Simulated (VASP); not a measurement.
# Si5P3 (P-62m) in VASP: a series of runs

Si5P3 is run at these levels: PBE; tasks: single point.

Program: VASP 6.6.1. These are calculated values, not measurements. Logs are shortened: lines on timing, memory, paths and dates and some standing lists are left out, and cuts for length are marked.

## 1. The cell of the first run

It takes space group P-62m (No. 189, hexagonal). The conventional cell has a = 6.408 Å, b = 6.408 Å, c = 3.471 Å, α = 90.00°, β = 90.00°, γ = 120.00°. Si (site symmetry -6) has 5 Si at 2.55 to 3.47 Å and 6 P at 2.78 Å within 3.5 Å. Si (site symmetry m2m) has 6 Si at 2.51 to 3.47 Å and 6 P at 2.53 to 3.37 Å within 3.5 Å. P (site symmetry m2m) has 10 Si at 2.53 to 3.37 Å and 4 P at 3.47 to 3.59 Å within 3.6 Å.

The cell was generated, and may not be a known phase.

## 2. Single point, PBE

Input file INCAR:

```
ALGO = Normal
EDIFF = 1E-6
ENCUT = 500
GGA = PE
GGA_COMPAT = F
ISIF = 2
ISMEAR = 0
LASPH = T
LCHARG = T
LELF = T
LREAL = F
LVHAR = T
LWAVE = F
NBANDS = 28
NELM = 120
PREC = Accurate
SIGMA = 0.2
```

Input file KPOINTS:

```
k-points
0
Gamma
  3 3 4
```

Input file POSCAR:

```
Si5P3
1.0
    6.4084128113      0.0000000028      0.0000000000
   -3.2042064081      5.5498482911      0.0000000000
    0.0000000000      0.0000000000      3.4714705559
Si P
5 3
Direct
    0.6666666667      0.3333333333      0.0000000000
    0.3333333333      0.6666666667      0.0000000000
    0.0000000000      0.2259409593      0.0000000000
    0.2259409593      0.0000000000      0.0000000000
    0.7740590407      0.7740590407      0.0000000000
    0.0000000000      0.6769039848      0.5000000000
    0.3230960152      0.3230960152      0.5000000000
    0.6769039848      0.0000000000      0.5000000000
```

Potentials or basis: VASP PAW PBE potentials, release 64 (Si, P).

The run is started by

```bash
> cat potpaw_PBE.64/Si/POTCAR potpaw_PBE.64/P/POTCAR > POTCAR
> mpirun -np 1 vasp_std > vasp.out
```

OUTCAR:

```text
EDIFF = 1E-6
   ENCUT = 500
   GGA = PE
   ISIF = 2
   ISMEAR = 0
   LASPH = T
   LREAL = F
   NELM = 120
   PREC = Accurate

 ion  position               nearest neighbor table
   1  0.667  0.333  0.000-   3 2.55   4 2.55   5 2.55   8 2.78   8 2.78   6 2.78   6 2.78   7 2.78
                             7 2.78
   2  0.333  0.667  0.000-   4 2.55   3 2.55   5 2.55   6 2.78   6 2.78   8 2.78   8 2.78   7 2.78
                             7 2.78
   3  0.000  0.226  0.000-   5 2.51   4 2.51   8 2.53   8 2.53   7 2.53   7 2.53   1 2.55   2 2.55

   4  0.226  0.000  0.000-   5 2.51   3 2.51   6 2.53   6 2.53   7 2.53   7 2.53   2 2.55   1 2.55

   5  0.774  0.774  0.000-   3 2.51   4 2.51   8 2.53   8 2.53   6 2.53   6 2.53   1 2.55   2 2.55

   6  0.000  0.677  0.500-   4 2.53   4 2.53   5 2.53   5 2.53   2 2.78   2 2.78   1 2.78   1 2.78

   7  0.323  0.323  0.500-   4 2.53   4 2.53   3 2.53   3 2.53   2 2.78   2 2.78   1 2.78   1 2.78

   8  0.677  0.000  0.500-   3 2.53   3 2.53   5 2.53   5 2.53   1 2.78   1 2.78   2 2.78   2 2.78

  LATTYP: Found a hexagonal cell.
 ALAT       =     6.4084128113
 C/A-ratio  =     0.5417052019

  Lattice vectors:

 A1 = (   6.4084128113,   0.0000000028,   0.0000000000)
 A2 = (  -3.2042064081,   5.5498482911,   0.0000000000)
 A3 = (   0.0000000000,   0.0000000000,   3.4714705559)

Analysis of symmetry for initial positions (statically):
=====================================================================
 Subroutine PRICEL returns:
 Original cell was already a primitive cell.

 Routine SETGRP: Setting up the symmetry group for a
 hexagonal supercell.

 Subroutine GETGRP returns: Found 12 space group operations
 (whereof 12 operations were pure point group operations)
 out of a pool of 24 trial point group operations.

The static configuration has the point symmetry D_3h.

Analysis of symmetry for dynamics (positions and initial velocities):
=====================================================================
 Subroutine PRICEL returns:
 Original cell was already a primitive cell.

 Routine SETGRP: Setting up the symmetry group for a
 hexagonal supercell.

 Subroutine GETGRP returns: Found 12 space group operations
 (whereof 12 operations were pure point group operations)
 out of a pool of 24 trial point group operations.

The dynamic configuration has the point symmetry D_3h.

 Subroutine INISYM returns: Found 12 space group operations
 (whereof 12 operations are pure point group operations),
 and found     1 'primitive' translations

----------------------------------------------------------------------------------------

                                     Primitive cell

  volume of cell :     123.4653

  direct lattice vectors                    reciprocal lattice vectors
     6.408412811  0.000000003  0.000000000     0.156044879  0.090092553  0.000000000
    -3.204206408  5.549848291  0.000000000    -0.000000000  0.180185105  0.000000000
     0.000000000  0.000000000  3.471470556     0.000000000  0.000000000  0.288062360

  length of vectors
     6.408412811  6.408412811  3.471470556     0.180185105  0.180185105  0.288062360

  position of ions in fractional coordinates (direct lattice)
     0.666666667  0.333333333  0.000000000
     0.333333333  0.666666667  0.000000000
     0.000000000  0.225940959  0.000000000
     0.225940959  1.000000000  0.000000000
     0.774059041  0.774059041  0.000000000
     0.000000000  0.676903985  0.500000000
     0.323096015  0.323096015  0.500000000
     0.676903985  1.000000000  0.500000000

  ion indices of the primitive-cell ions
   primitive index   ion index
                 1           1
                 2           2
                 3           3
                 4           4
                 5           5
                 6           6
                 7           7
                 8           8

----------------------------------------------------------------------------------------

 KPOINTS: k-points

Automatic generation of k-mesh.
 Grid dimensions read from file:
 generate k-points for:    3    3    4

 Generating k-lattice:

  Cartesian coordinates                     Fractional coordinates (reciprocal lattice)
     0.052014960  0.030030851  0.000000000     0.333333333  0.000000000  0.000000000
    -0.000000000  0.060061702  0.000000000     0.000000000  0.333333333  0.000000000
     0.000000000  0.000000000  0.072015590     0.000000000  0.000000000  0.250000000

  Length of vectors
     0.060061702  0.060061702  0.072015590

  Shift w.r.t. Gamma in fractional coordinates (k-lattice)
     0.000000000  0.000000000  0.000000000

 Subroutine IBZKPT returns following result:
 ===========================================

 Found      9 irreducible k-points:

 Following reciprocal coordinates:
            Coordinates               Weight
  0.000000  0.000000  0.000000      1.000000
  0.333333  0.000000  0.000000      6.000000
  0.333333  0.333333  0.000000      2.000000
  0.000000  0.000000  0.250000      2.000000
  0.333333  0.000000  0.250000     12.000000
  0.333333  0.333333  0.250000      4.000000
  0.000000  0.000000  0.500000      1.000000
  0.333333  0.000000  0.500000      6.000000
  0.333333  0.333333  0.500000      2.000000
   k-points           NKPTS =      9   k-points in BZ     NKDIM =      9   number of bands    NBANDS=     28
   number of dos      NEDOS =    301   number of ions     NIONS =      8
   total plane-waves  NPLWV =  64512
   dimension x,y,z NGX =    48 NGY =   48 NGZ =   28
   dimension x,y,z NGXF=    96 NGYF=   96 NGZF=   56
   ions per type =               5   3
   NGX,Y,Z   is equivalent  to a cutoff of  12.45, 12.45, 13.41 a.u.
   NGXF,Y,Z  is equivalent  to a cutoff of  24.90, 24.90, 26.82 a.u.
 SYSTEM =  unknown system
   PREC   = accura    normal or accurate (medium, high low for compatibility)
   ISTART =      0    job   : 0-new  1-cont  2-samecut
   ICHARG =      2    charge: 1-file 2-atom 10-const
   ISPIN  =      1    spin polarized calculation?
   LNONCOLLINEAR =      F non collinear calculations
   LSORBIT =      F    spin-orbit coupling
   LASPH  =      T    aspherical Exc in radial PAW
   ENCUT  =  500.0 eV  36.75 Ry    6.06 a.u.  11.68 11.68  6.33*2*pi/ulx,y,z
   NELM   =    120;   NELMIN=  2; NELMDL= -5     # of ELM steps
   EDIFF  = 0.1E-05   stopping-criterion for ELM
   LREAL  =      F    real-space projection
   EDIFFG = 0.1E-04   stopping-criterion for IOM
   NSW    =      0    number of steps for IOM
   IBRION =     -1    ionic relax: 0-MD 1-quasi-New 2-CG
   NFREE  =      0    steps in history (QN), initial steepest desc. (CG)
   ISIF   =      2    stress and relaxation
   ISYM   =      2    0-nonsym 1-usesym 2-fastsym
   POTIM  = 0.5000    time-step for ionic-motion
   TEBEG  =    0.0;   TEEND  =   0.0 temperature during run
   PSTRESS=    0.0 pullay stress
   NELECT =      35.0000    total number of electrons
   NUPDOWN=      -1.0000    fix difference up-down
   EMIN   =  10.00;   EMAX   =-10.00  energy-range for DOS
   EFERMI =   0.00;   METHOD = LEGACY
   ISMEAR =     0;   SIGMA  =   0.20  broadening in eV -4-tet -1-fermi 0-gaus
   EFERMI_NEDOS =   21; number of points for ismear=-14 and -15
   IALGO  =     38    algorithm
   IMIX   =      4    mixing-type and parameters
     AMIX     =   0.40;   BMIX     =  1.00
     AMIX_MAG =   1.60;   BMIX_MAG =  1.00
  volume/ion in A,a.u.               =      15.43       104.15
  Fermi-wavevector in a.u.,A,eV,Ry     =   1.075431  2.032270 15.735838  1.156551
  Thomas-Fermi vector in A             =   2.211287
   LORBIT       =      0    0 simple, 1 ext, 2 COOP (PROOUT), +10 PAW based schemes
   GGA     = PE    functional components
   LHFCALC =     F    Hartree Fock is set to
   AEXX    =    0.0000 exact exchange contribution
   IVDW    =     0    specifies the selected vdW correction
   LEPSILON=     F    determine dielectric tensor
   LRPA    =     F    only Hartree local field effects (RPA)
 non-spin polarized calculation
 Gauss-broadening in eV      SIGMA  =   0.20
  energy-cutoff  :      500.00
  volume of cell :      123.47
 maximum number of plane-waves:      3153
 NGX is ok and might be reduce to    48

 number of electron      35.0000002 magnetization

 Free energy of the ion-electron system (eV)
  ---------------------------------------------------
  ext. energy  EPLUGINS =         0.00000000
  ---------------------------------------------------
  free energy    TOTEN  =       -40.18241135 eV

  energy without entropy =      -40.12592668  energy(sigma->0) =      -40.15416901

 E-fermi :   9.2119     XC(G=0): -10.9167

 val. band max:        8.9102188680   @ k =   0.3333   0.3333   0.5000
 cond. band min:       9.2469792744   @ k =   0.3333   0.0000   0.2500
 fundamental gap:      0.3367604064
 Fermi energy:         9.2118898924

 k-point     1 :       0.0000    0.0000    0.0000
  band No.  band energies     occupation
      1      -5.8636      2.00000
      2      -2.9103      2.00000
      3      -2.9103      2.00000
      4      -0.4204      2.00000
      5      -0.1966      2.00000
      6       0.1770      2.00000
[... 20 lines left out ...]
     27      11.5716      0.00000
     28      12.8158      0.00000

 k-point     2 :       0.3333    0.0000    0.0000
  band No.  band energies     occupation
      1      -5.4332      2.00000
      2      -3.9791      2.00000
      3      -3.2459      2.00000
      4      -1.1370      2.00000
      5       0.4585      2.00000
      6       1.7545      2.00000
[... 20 lines left out ...]
     27      13.3985      0.00000
     28      13.4697      0.00000

 k-point     3 :       0.3333    0.3333    0.0000
  band No.  band energies     occupation
      1      -4.9586      2.00000
      2      -4.1559      2.00000
      3      -4.1559      2.00000
      4       0.0966      2.00000
      5       0.0966      2.00000
      6       1.2198      2.00000
[... 151 lines left out ...]
      3      -1.5457      2.00000
      4      -1.1704      2.00000
      5      -0.8577      2.00000
      6       0.4836      2.00000
[... 20 lines left out ...]
     27      13.4906      0.00000
     28      14.5611      0.00000

 k-point     9 :       0.3333    0.3333    0.5000
  band No.  band energies     occupation
      1      -2.1905      2.00000
      2      -2.0979      2.00000
      3      -1.6915      2.00000
      4      -1.6915      2.00000
      5      -1.0173      2.00000
      6      -1.0173      2.00000
[... 20 lines left out ...]
     27      15.5030      0.00000
     28      15.9523      0.00000

------------------------ aborting loop because EDIFF is reached ----------------------------------------

  FORCE on cell =-STRESS in cart. coord.  units (eV):
  Direction    XX          YY          ZZ          XY          YZ          ZX
  --------------------------------------------------------------------------------------
  -------------------------------------------------------------------------------------
  Total       -0.1168171     -0.1168171     -0.0140968      0.0000000      0.0000000      0.0000000
  in kB       -1.5159047     -1.5159047     -0.1829304      0.0000000      0.0000000      0.0000000
  external PRESSURE =      -1.0715799 kB  Pullay stress =       0.0000000 kB

 VOLUME and BASIS-vectors are now :
 -----------------------------------------------------------------------------
  energy-cutoff  :      500.00
  volume of cell :      123.47
      direct lattice vectors                 reciprocal lattice vectors
     6.408412811  0.000000003  0.000000000     0.156044879  0.090092553  0.000000000
    -3.204206408  5.549848291  0.000000000    -0.000000000  0.180185105  0.000000000
     0.000000000  0.000000000  3.471470556     0.000000000  0.000000000  0.288062360

 POSITION                                       TOTAL-FORCE (eV/Angst)
 -----------------------------------------------------------------------------------
      3.20421      1.84995      0.00000         0.000000      0.000000     -0.000000
     -0.00000      3.69990      0.00000         0.000000      0.000000     -0.000000
     -0.72396      1.25394      0.00000         0.011467     -0.019861     -0.000000
      1.44792      0.00000      0.00000        -0.022933     -0.000000      0.000000
      2.48024      4.29591      0.00000         0.011467      0.019861      0.000000
     -2.16894      3.75671      1.73574         0.003790     -0.006565     -0.000000
      1.03527      1.79313      1.73574         0.003790      0.006565      0.000000
      4.33788      0.00000      1.73574        -0.007580     -0.000000     -0.000000
 -----------------------------------------------------------------------------------
    total drift:                               -0.000000     -0.000000      0.000000

  FREE ENERGIE OF THE ION-ELECTRON SYSTEM (eV)
  ---------------------------------------------------
  free  energy   TOTEN  =       -40.1824113469 eV

  energy  without entropy=      -40.1259266763  energy(sigma->0) =      -40.15416901
```

Wall time 30 s (1 thread of Intel Xeon (Emerald Rapids), shared host); peak memory 0.23 GiB.

What came out:

* Free energy: -40.1824 eV
* Pressure: -0.1 GPa
* Largest force: 0.023 eV/Å
* Band gap on the k mesh: zero (an odd number of electrons rules out a gap without spin polarisation)

Forces on the atoms (eV/Å):
```
Si   0.000  0.000  0.000
Si   0.000  0.000  0.000
Si   0.011 -0.020  0.000
Si  -0.023  0.000  0.000
Si   0.011  0.020  0.000
P    0.004 -0.007  0.000
P    0.004  0.007  0.000
P   -0.008  0.000  0.000
```

Caveat: the k points lie up to 0.45 Å⁻¹ apart, too coarse for converged energies and pressures of a metal; an odd number of electrons without spin polarisation forces a metal; a magnetic or distorted state may lie lower.

## 3. Single point, PBE

This run uses another cell than the first one, of 16.69 Å³/atom.

Input file INCAR:

```
ALGO = Normal ; EDIFF = 1E-6
ENCUT = 500 ; GGA = PE
GGA_COMPAT = False ; ISIF = 2
ISMEAR = 0 ; LASPH = True
LCHARG = False ; LREAL = False
LWAVE = False ; NBANDS = 28
NELM = 120 ; PREC = Accurate
SIGMA = 0.2
```

Input file KPOINTS:

```
k-points
0
Gamma
  4 4 3
```

Input file POSCAR:

```
Si5P3
1.0
    4.6992178478      0.0000000027      0.0000000000
   -2.3496089262      4.0696420327      0.0000000000
    0.0000000000      0.0000000000      6.9820125063
Si P
5 3
Direct
    0.0000000000      0.0000000000      0.2367839382
    0.0000000000      0.0000000000      0.7632160618
    0.6327419870      0.0000000000      0.5000000000
    0.0000000000      0.6327419870      0.5000000000
    0.3672580130      0.3672580130      0.5000000000
    0.6150919203      0.0000000000      0.0000000000
    0.0000000000      0.6150919203      0.0000000000
    0.3849080797      0.3849080797      0.0000000000
```

Potentials or basis: VASP PAW PBE potentials, release 64 (Si, P).

The run is started by

```bash
> cat potpaw_PBE.64/Si/POTCAR potpaw_PBE.64/P/POTCAR > POTCAR
> mpirun -np 1 vasp_std > vasp.out
```

Wall time 36 s (1 thread of Intel Xeon 8481C, shared host); peak memory 0.24 GiB.

The run converged. Its results:

| Item | Value |
| --- | --- |
| Free energy | -39.5709 eV |
| Pressure | -0.1 GPa |
| Largest force | 0.029 eV/Å |
| Band gap on the k mesh | zero (an odd number of electrons rules out a gap without spin polarisation) |

Forces in eV/Å, atoms in the order of the input:
```
Si   0.000  0.000  0.018
Si   0.000  0.000 -0.018
Si   0.001  0.000  0.000
Si   0.000  0.001  0.000
Si   0.000 -0.001  0.000
P    0.029  0.000  0.000
P   -0.015  0.025  0.000
P   -0.015 -0.025  0.000
```

Levels at points of the mesh, in eV from the Fermi level:
| k point | band 15 | band 16 | band 17 | band 18 | band 19 | band 20 |
| --- | --- | --- | --- | --- | --- | --- |
| (0.00, 0.00, 0.00) | -3.41 | -3.41 | -2.92 | -2.92 | -0.60 | 0.09 |
| (0.50, 0.00, 0.00) | -0.96 | -0.72 | -0.71 | 0.09 | 0.80 | 0.94 |

Caveat: the k points lie up to 0.39 Å⁻¹ apart, too coarse for converged energies and pressures of a metal; an odd number of electrons without spin polarisation forces a metal; a magnetic or distorted state may lie lower.

The gap in the log of VASP goes by the Fermi energy; the results here count the filled bands.